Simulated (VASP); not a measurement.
A run of VASP 6.6.1 is set up as follows.

INCAR

```
ALGO = Normal
EDIFF = 1E-8
ENCUT = 600
GGA = PS
IBRION = 6
ISIF = 3
ISMEAR = 0
LASPH = True
LCHARG = False
LREAL = False
LWAVE = False
NBANDS = 16
NELM = 80
NFREE = 2
NSW = 1
POTIM = 0.015
PREC = Accurate
SIGMA = 0.01
```

Contents of KPOINTS:

```
k-points
0
Gamma
  10 10 10
```

The input POSCAR:

```
GaN
1.0
    0.0000000000      2.1982346468      2.1982346468
    2.1982346468      0.0000000000      2.1982346468
    2.1982346468      2.1982346468      0.0000000000
Ga N
1 1
Direct
    0.0000000000      0.0000000000      0.0000000000
    0.2500000000      0.2500000000      0.2500000000
```

Potentials or basis: VASP PAW PBE potentials, release 64 (Ga_d, N).

Command:

```bash
$ cat potpaw_PBE.64/Ga_d/POTCAR potpaw_PBE.64/N/POTCAR > POTCAR
$ mpirun -np 1 vasp_std > vasp.out
```

What does it give for the elastic constants C11, C12, C44?

326, 210, 161 GPa.

Estimate the Voigt bulk modulus.

249 GPa.

What does it give for the highest phonon frequency at Γ, LO-TO splitting left out?

590 cm⁻¹.

Elastic tensor in Voigt notation (GPa, in the Cartesian axes of the cell as first typed):
```
326 210 210   0   0   0
210 326 210   0   0   0
210 210 326   0   0   0
  0   0   0 161   0   0
  0   0   0   0 161   0
  0   0   0   0   0 161
```

Note on the elastic constants: the cell is under a pressure of 14.5 GPa, the mean of the first three numbers on OUTCAR's first "in kB" line. By convention, VASP's IBRION = 6 tables give the curvature of the energy in logarithmic strain, while the moduli and stability follow from the slopes of stress against strain. In a stressed cell the two differ by the pressure in the nine constants of the upper-left block (C11, C12, …, C33). So 14.5 GPa was added to those nine, and the others, such as C44, are unchanged. That makes C11 326 GPa in place of 311, and the Voigt bulk modulus 249 GPa in place of 234.

Caveat: the cell is under stress, which shifts elastic constants; the PAW data sets were made with another functional, which shifts forces and pressure a little.

Time and hardware: the PBEsol elastic-constant run behind this (2 atoms in its input) took 15 min on one MPI rank of Intel Xeon Platinum 8488C (Sapphire Rapids). The host was shared, so the time is rough.
